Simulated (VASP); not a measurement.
# SiGeO4 (F-43m) in VASP: further runs

Runs on SiGeO4. Level: PBE. Tasks: single point, relaxation of cell and atoms.

Program: VASP 6.6.1. These are calculated values, not measurements. Logs are shortened: lines on timing, memory, paths and dates and some standing lists are left out, and cuts for length are marked.

### 1 The cell of the first run

The structure is cubic, space group F-43m (No. 216). Conventional cell: a = 7.651 Å, b = 7.651 Å, c = 7.651 Å, α = 90.00°, β = 90.00°, γ = 90.00°. Within 2.1 Å of Si (site symmetry -43m) lie 4 O at 1.60 Å. Within 2.3 Å of Ge (site symmetry -43m) lie 4 O at 1.71 Å. O (site symmetry 3m) has 1 Si at 1.60 Å and 1 Ge at 1.71 Å within 2.1 Å.

### 2 Single point, PBE (18.66 Å³/atom)

The input, INCAR:

```
SYSTEM = SiGeO4
PREC = Accurate
ENCUT = 1340
EDIFF = 1E-6
ISMEAR = 0
SIGMA = 0.02
LREAL = .False.
LASPH = .True.
NELM = 120
ALGO = Normal
ISIF = 2
LWAVE = .False.
LCHARG = .False.
GGA = PE
NBANDS = 30
GGA_COMPAT = .False.
```

The input, KPOINTS:

```
Automatic mesh
0
Gamma
  6 6 6
  0 0 0
```

The input, POSCAR:

```
SiGeO4
1.0
    0.0000000000      3.8257010711      3.8257010711
    3.8257010711      0.0000000000      3.8257010711
    3.8257010711      3.8257010711      0.0000000000
Si Ge O
1 1 4
Direct
    0.7500000000      0.7500000000      0.7500000000
    0.5000000000      0.5000000000      0.5000000000
    0.1123461779      0.6292179407      0.6292179407
    0.6292179407      0.1123461779      0.6292179407
    0.6292179407      0.6292179407      0.1123461779
    0.6292179407      0.6292179407      0.6292179407
```

Potentials or basis: VASP PAW PBE potentials, release 64 (Si, Ge_d, O_h).

On the command line:

```console
$ cat potpaw_PBE.64/Si/POTCAR potpaw_PBE.64/Ge_d/POTCAR potpaw_PBE.64/O_h/POTCAR > POTCAR
$ mpirun -np 1 vasp_std > vasp.out
```

OUTCAR:

```text
SYSTEM = SiGeO4
   PREC = Accurate
   ENCUT = 1340
   EDIFF = 1E-6
   ISMEAR = 0
   LREAL = .False.
   LASPH = .True.
   NELM = 120
   ISIF = 2
   GGA = PE

 ion  position               nearest neighbor table
   1  0.750  0.750  0.750-   6 1.60   4 1.60   5 1.60   3 1.60
   2  0.500  0.500  0.500-   3 1.71   4 1.71   5 1.71   6 1.71
   3  0.112  0.629  0.629-   1 1.60   2 1.71
   4  0.629  0.112  0.629-   1 1.60   2 1.71
   5  0.629  0.629  0.112-   1 1.60   2 1.71
   6  0.629  0.629  0.629-   1 1.60   2 1.71

  LATTYP: Found a face centered cubic cell.
 ALAT       =     7.6514021422

  Lattice vectors:

 A1 = (   0.0000000000,   3.8257010711,   3.8257010711)
 A2 = (   3.8257010711,   0.0000000000,   3.8257010711)
 A3 = (   3.8257010711,   3.8257010711,   0.0000000000)

Analysis of symmetry for initial positions (statically):
=====================================================================
 Subroutine PRICEL returns:
 Original cell was already a primitive cell.

 Routine SETGRP: Setting up the symmetry group for a
 face centered cubic supercell.

 Subroutine GETGRP returns: Found 24 space group operations
 (whereof 24 operations were pure point group operations)
 out of a pool of 48 trial point group operations.

The static configuration has the point symmetry T_d .

Analysis of symmetry for dynamics (positions and initial velocities):
=====================================================================
 Subroutine PRICEL returns:
 Original cell was already a primitive cell.

 Routine SETGRP: Setting up the symmetry group for a
 face centered cubic supercell.

 Subroutine GETGRP returns: Found 24 space group operations
 (whereof 24 operations were pure point group operations)
 out of a pool of 48 trial point group operations.

The dynamic configuration has the point symmetry T_d .

 Subroutine INISYM returns: Found 24 space group operations
 (whereof 24 operations are pure point group operations),
 and found     1 'primitive' translations

----------------------------------------------------------------------------------------

                                     Primitive cell

  volume of cell :     111.9858

  direct lattice vectors                    reciprocal lattice vectors
     0.000000000  3.825701071  3.825701071    -0.130695000  0.130695000  0.130695000
     3.825701071  0.000000000  3.825701071     0.130695000 -0.130695000  0.130695000
     3.825701071  3.825701071  0.000000000     0.130695000  0.130695000 -0.130695000

  length of vectors
     5.410358340  5.410358340  5.410358340     0.226370380  0.226370380  0.226370380

  position of ions in fractional coordinates (direct lattice)
     0.750000000  0.750000000  0.750000000
     0.500000000  0.500000000  0.500000000
     0.112346178  0.629217941  0.629217941
     0.629217941  0.112346178  0.629217941
     0.629217941  0.629217941  0.112346178
     0.629217941  0.629217941  0.629217941

  ion indices of the primitive-cell ions
   primitive index   ion index
                 1           1
                 2           2
                 3           3
                 4           4
                 5           5
                 6           6

----------------------------------------------------------------------------------------

 KPOINTS: Automatic mesh

Automatic generation of k-mesh.
 Grid dimensions read from file:
 generate k-points for:    6    6    6

 Generating k-lattice:

  Cartesian coordinates                     Fractional coordinates (reciprocal lattice)
    -0.021782500  0.021782500  0.021782500     0.166666667  0.000000000  0.000000000
     0.021782500 -0.021782500  0.021782500     0.000000000  0.166666667  0.000000000
     0.021782500  0.021782500 -0.021782500     0.000000000  0.000000000  0.166666667

  Length of vectors
     0.037728397  0.037728397  0.037728397

  Shift w.r.t. Gamma in fractional coordinates (k-lattice)
     0.000000000  0.000000000  0.000000000

 Subroutine IBZKPT returns following result:
 ===========================================

 Found     16 irreducible k-points:

 Following reciprocal coordinates:
            Coordinates               Weight
  0.000000  0.000000  0.000000      1.000000
  0.166667  0.000000  0.000000      8.000000
  0.333333  0.000000  0.000000      8.000000
  0.500000  0.000000  0.000000      4.000000
  0.166667  0.166667  0.000000      6.000000
  0.333333  0.166667  0.000000     24.000000
[... 8 lines left out ...]
 -0.333333  0.333333  0.166667     24.000000
 -0.333333  0.500000  0.166667     12.000000
   k-points           NKPTS =     16   k-points in BZ     NKDIM =     16   number of bands    NBANDS=     30
   number of dos      NEDOS =    301   number of ions     NIONS =      6
   total plane-waves  NPLWV = 343000
   dimension x,y,z NGX =    70 NGY =   70 NGZ =   70
   dimension x,y,z NGXF=   140 NGYF=  140 NGZF=  140
   ions per type =               1   1   4
   NGX,Y,Z   is equivalent  to a cutoff of  21.51, 21.51, 21.51 a.u.
   NGXF,Y,Z  is equivalent  to a cutoff of  43.02, 43.02, 43.02 a.u.
 SYSTEM =  SiGeO4
   PREC   = accura    normal or accurate (medium, high low for compatibility)
   ISTART =      0    job   : 0-new  1-cont  2-samecut
   ICHARG =      2    charge: 1-file 2-atom 10-const
   ISPIN  =      1    spin polarized calculation?
   LNONCOLLINEAR =      F non collinear calculations
   LSORBIT =      F    spin-orbit coupling
   LASPH  =      T    aspherical Exc in radial PAW
   ENCUT  = 1340.0 eV  98.49 Ry    9.92 a.u.  16.15 16.15 16.15*2*pi/ulx,y,z
   NELM   =    120;   NELMIN=  2; NELMDL= -5     # of ELM steps
   EDIFF  = 0.1E-05   stopping-criterion for ELM
   LREAL  =      F    real-space projection
   EDIFFG = 0.1E-04   stopping-criterion for IOM
   NSW    =      0    number of steps for IOM
   IBRION =     -1    ionic relax: 0-MD 1-quasi-New 2-CG
   NFREE  =      0    steps in history (QN), initial steepest desc. (CG)
   ISIF   =      2    stress and relaxation
   ISYM   =      2    0-nonsym 1-usesym 2-fastsym
   POTIM  = 0.5000    time-step for ionic-motion
   TEBEG  =    0.0;   TEEND  =   0.0 temperature during run
   PSTRESS=    0.0 pullay stress
   NELECT =      42.0000    total number of electrons
   NUPDOWN=      -1.0000    fix difference up-down
   EMIN   =  10.00;   EMAX   =-10.00  energy-range for DOS
   EFERMI =   0.00;   METHOD = LEGACY
   ISMEAR =     0;   SIGMA  =   0.02  broadening in eV -4-tet -1-fermi 0-gaus
   EFERMI_NEDOS =   21; number of points for ismear=-14 and -15
   IALGO  =     38    algorithm
   IMIX   =      4    mixing-type and parameters
     AMIX     =   0.40;   BMIX     =  1.00
     AMIX_MAG =   1.60;   BMIX_MAG =  1.00
  volume/ion in A,a.u.               =      18.66       125.95
  Fermi-wavevector in a.u.,A,eV,Ry     =   1.180602  2.231015 18.964091  1.393821
  Thomas-Fermi vector in A             =   2.316891
   LORBIT       =      0    0 simple, 1 ext, 2 COOP (PROOUT), +10 PAW based schemes
   GGA     = PE    functional components
   LHFCALC =     F    Hartree Fock is set to
   AEXX    =    0.0000 exact exchange contribution
   IVDW    =     0    specifies the selected vdW correction
   LEPSILON=     F    determine dielectric tensor
   LRPA    =     F    only Hartree local field effects (RPA)
 non-spin polarized calculation
 Gauss-broadening in eV      SIGMA  =   0.02
  energy-cutoff  :     1340.00
  volume of cell :      111.99
 maximum number of plane-waves:     12518
 NGX is ok and might be reduce to    70

 number of electron      42.0000000 magnetization

 Free energy of the ion-electron system (eV)
  ---------------------------------------------------
  ext. energy  EPLUGINS =         0.00000000
  ---------------------------------------------------
  free energy    TOTEN  =       -42.59631269 eV

  energy without entropy =      -42.59631269  energy(sigma->0) =      -42.59631269

 E-fermi :  -1.0745     XC(G=0):  -7.3671

 val. band max:       -1.1696052105   @ k =   0.5000   0.0000   0.0000
 cond. band min:       3.2268210083   @ k =   0.0000   0.0000   0.0000
 fundamental gap:      4.3964262188
 Fermi energy:        -1.0744991481

 k-point     1 :       0.0000    0.0000    0.0000
  band No.  band energies     occupation
      1     -24.6378      2.00000
      2     -24.6378      2.00000
      3     -24.6378      2.00000
      4     -24.3147      2.00000
      5     -24.3147      2.00000
      6     -20.3149      2.00000
[... 22 lines left out ...]
     29      10.4746      0.00000
     30      11.2568      0.00000

 k-point     2 :       0.1667    0.0000    0.0000
  band No.  band energies     occupation
      1     -24.6397      2.00000
      2     -24.6376      2.00000
      3     -24.6376      2.00000
      4     -24.3147      2.00000
      5     -24.3147      2.00000
      6     -20.2308      2.00000
[... 22 lines left out ...]
     29      10.5522      0.00000
     30      11.6980      0.00000

 k-point     3 :       0.3333    0.0000    0.0000
  band No.  band energies     occupation
      1     -24.6435      2.00000
      2     -24.6373      2.00000
      3     -24.6373      2.00000
      4     -24.3147      2.00000
      5     -24.3147      2.00000
      6     -20.0184      2.00000
[... 22 lines left out ...]
     29      10.5757      0.00000
     30      11.7546      0.00000

 k-point     4 :       0.5000    0.0000    0.0000
  band No.  band energies     occupation
      1     -24.6454      2.00000
      2     -24.6371      2.00000
      3     -24.6371      2.00000
      4     -24.3146      2.00000
      5     -24.3146      2.00000
      6     -19.8683      2.00000
[... 22 lines left out ...]
     29      10.4806      0.00000
     30      11.4855      0.00000

 k-point     5 :       0.1667    0.1667    0.0000
  band No.  band energies     occupation
      1     -24.6405      2.00000
      2     -24.6375      2.00000
      3     -24.6375      2.00000
      4     -24.3147      2.00000
      5     -24.3146      2.00000
      6     -20.2004      2.00000
[... 22 lines left out ...]
     29      10.2747      0.00000
     30      11.6590      0.00000
[... 262 lines left out ...]
     29      10.1845      0.00000
     30      11.2765      0.00000

 k-point    14 :       0.5000    0.3333    0.1667
  band No.  band energies     occupation
      1     -24.6465      2.00000
      2     -24.6369      2.00000
      3     -24.6367      2.00000
      4     -24.3147      2.00000
      5     -24.3146      2.00000
      6     -19.8085      2.00000
[... 22 lines left out ...]
     29      10.9606      0.00000
     30      11.1281      0.00000

 k-point    15 :      -0.3333    0.3333    0.1667
  band No.  band energies     occupation
      1     -24.6478      2.00000
      2     -24.6368      2.00000
      3     -24.6366      2.00000
      4     -24.3147      2.00000
      5     -24.3146      2.00000
      6     -19.6324      2.00000
[... 22 lines left out ...]
     29      10.6490      0.00000
     30      11.5367      0.00000

 k-point    16 :      -0.3333    0.5000    0.1667
  band No.  band energies     occupation
      1     -24.6486      2.00000
      2     -24.6366      2.00000
      3     -24.6365      2.00000
      4     -24.3147      2.00000
      5     -24.3145      2.00000
      6     -19.4339      2.00000
[... 22 lines left out ...]
     29      10.6413      0.00000
     30      11.2480      0.00000

------------------------ aborting loop because EDIFF is reached ----------------------------------------

  FORCE on cell =-STRESS in cart. coord.  units (eV):
  Direction    XX          YY          ZZ          XY          YZ          ZX
  --------------------------------------------------------------------------------------
  -------------------------------------------------------------------------------------
  Total        2.5026104      2.5026104      2.5026104      0.0000000      0.0000000      0.0000000
  in kB       35.8047580     35.8047580     35.8047580      0.0000000      0.0000000      0.0000000
  external PRESSURE =      35.8047580 kB  Pullay stress =       0.0000000 kB

 VOLUME and BASIS-vectors are now :
 -----------------------------------------------------------------------------
  energy-cutoff  :     1340.00
  volume of cell :      111.99
      direct lattice vectors                 reciprocal lattice vectors
     0.000000000  3.825701071  3.825701071    -0.130695000  0.130695000  0.130695000
     3.825701071  0.000000000  3.825701071     0.130695000 -0.130695000  0.130695000
     3.825701071  3.825701071  0.000000000     0.130695000  0.130695000 -0.130695000

 POSITION                                       TOTAL-FORCE (eV/Angst)
 -----------------------------------------------------------------------------------
      5.73855      5.73855      5.73855         0.000000      0.000000      0.000000
      3.82570      3.82570      3.82570         0.000000      0.000000      0.000000
      4.81440      2.83700      2.83700        -0.059656      0.059656      0.059656
      2.83700      4.81440      2.83700         0.059656     -0.059656      0.059656
      2.83700      2.83700      4.81440         0.059656      0.059656     -0.059656
      4.81440      4.81440      4.81440        -0.059656     -0.059656     -0.059656
 -----------------------------------------------------------------------------------
    total drift:                                0.000000      0.000000      0.000000

  FREE ENERGIE OF THE ION-ELECTRON SYSTEM (eV)
  ---------------------------------------------------
  free  energy   TOTEN  =       -42.5963126874 eV

  energy  without entropy=      -42.5963126874  energy(sigma->0) =      -42.59631269
```

Wall time 4.9 min (1 thread of Intel Xeon Platinum 8559C (Emerald Rapids), shared host); peak memory 0.76 GiB.

What came out:

* Free energy: -42.5963 eV
* Pressure: 3.6 GPa
* Largest force: 0.103 eV/Å
* Band gap on the k mesh: 4.40 eV

Forces on the atoms (eV/Å):
```
Si   0.000  0.000  0.000
Ge   0.000  0.000  0.000
O   -0.060  0.060  0.060
O    0.060 -0.060  0.060
O    0.060  0.060 -0.060
O   -0.060 -0.060 -0.060
```

Caveat: the cell stands under pressure. A k mesh can miss the band edges.

### 3 Single point, PBE (16.93 Å³/atom)

This run uses another cell than the first one, of 16.93 Å³/atom.

The input, INCAR:

```
  ALGO = Normal
  EDIFF = 1E-6
  ENCUT = 1340
  GGA = PE
  GGA_COMPAT = F
  ISIF = 2
  ISMEAR = 0
  LASPH = T
  LCHARG = F
  LREAL = F
  LWAVE = F
  NBANDS = 30
  NELM = 120
  PREC = Accurate
  SIGMA = 0.02
```

The input, KPOINTS:

```
k-points
0
Gamma
  6 6 6
```

The input, POSCAR:

```
SiGeO4
1.0
    0.0000000000      3.7035198653      3.7035198653
    3.7035198653      0.0000000000      3.7035198653
    3.7035198653      3.7035198653      0.0000000000
Si Ge O
1 1 4
Direct
    0.7500000000      0.7500000000      0.7500000000
    0.5000000000      0.5000000000      0.5000000000
    0.1126396115      0.6291201295      0.6291201295
    0.6291201295      0.1126396115      0.6291201295
    0.6291201295      0.6291201295      0.1126396115
    0.6291201295      0.6291201295      0.6291201295
```

Potentials or basis: VASP PAW PBE potentials, release 64 (Si, Ge_d, O_h).

On the command line:

```console
$ cat potpaw_PBE.64/Si/POTCAR potpaw_PBE.64/Ge_d/POTCAR potpaw_PBE.64/O_h/POTCAR > POTCAR
$ mpirun -np 1 vasp_std > vasp.out
```

Run time: 2.6 min. Hardware: 1 thread of Intel Xeon 6975P-C (Granite Rapids), shared host; peak memory 0.69 GiB.

It converged, with:

```yaml
Free_energy: -41.8494 eV
Pressure: 20.3 GPa
Largest_force: 0.172 eV/Å
Band_gap_on_the_k_mesh: 5.20 eV (least direct gap 5.21 eV)
```

Forces on the atoms (eV/Å):
```
Si   0.000  0.000  0.000
Ge   0.000  0.000  0.000
O   -0.099  0.099  0.099
O    0.099 -0.099  0.099
O    0.099  0.099 -0.099
O   -0.099 -0.099 -0.099
```

Levels at points of the mesh, in eV from the valence-band top:
```csv
k point,band 17,band 18,band 19,band 20,band 21,band 22,band 23,band 24,band 25,band 26
"(0.00, 0.00, 0.00)",-1.66,-1.66,-0.01,-0.01,-0.01,5.20,7.96,9.21,9.21,9.21
"(0.50, 0.00, 0.00)",-1.91,-1.91,-0.73,-0.73,0.00,7.17,8.00,8.78,10.69,10.69
"(0.50, 0.50, 0.00)",-2.39,-1.61,-0.90,-0.49,-0.49,8.09,8.18,9.31,11.09,11.09
```

Caveat: the cell stands under pressure. A k mesh can miss the band edges.

(Part 1 of 2 ends here.)

The gap in the log of VASP goes by the Fermi energy; the results here count the filled bands.